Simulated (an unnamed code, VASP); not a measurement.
BN in VASP and in the unnamed code

```
B N
1.0
     1.81235   -1.81235    0.00000
     1.81235    0.00000   -1.81235
     7.55133    7.09843    7.09843
B N
6 6
Direct
  0.96703 0.96703 0.39580
  0.31425 0.31425 0.22913
  0.61981 0.61981 0.56247
  0.92538 0.92538 0.89580
  0.27260 0.27260 0.72913
  0.66146 0.66146 0.06247
  0.63023 0.63023 0.43747
  0.97744 0.97744 0.27080
  0.28301 0.28301 0.60413
  0.58858 0.58858 0.93747
  0.93579 0.93579 0.77080
  0.32466 0.32466 0.10413
```

Alike in both runs: task single point; functional PBE; k mesh 10 × 10 × 2; occupations gaussian, width 0.05 eV; no spin polarisation.

|  | VASP | unnamed code |
| --- | --- | --- |
| version | VASP 6.6.1 | unnamed code |
| potentials or method | VASP PAW PBE potentials, release 64 (B, N) | scalar-relativistic, plane waves, PAW |
| plane-wave cutoff (eV) | 520 | 420 |
| valence electrons in the cell | 48 | 48 |

```tsv
	VASP	unnamed code	unnamed code less VASP
gap on the k mesh at the Fermi level (eV)	3.99	4.00	+0.011
least direct gap on the mesh (eV)	5.75	5.77	+0.012
pressure (GPa)	0.3	0.0	-0.23
traceless stress, the component that is largest in VASP (GPa)	-9.85	-9.84	+0.009
rms of the force components (eV/Å)	0.472	0.473	+0.0005
```

Atom by atom the forces differ by 0.001 eV/Å (rms over components). With one functional, cell and mesh, what is left measures potentials, basis and numerics.

Run times:

- unnamed code: 3.9 s of wall time on 2 threads of an Intel Xeon Platinum 8488C (Sapphire Rapids), started by `dft run input.yaml --threads 2 --pin off --max-ram 5120MiB --backend cpu --events-out ev --progress --plain --runs-dir out`.

Each time is that of a single run on a shared host, so it is rough. A time includes anything else that the run computed. The unnamed code was a development build. These times show the scale of the cost.
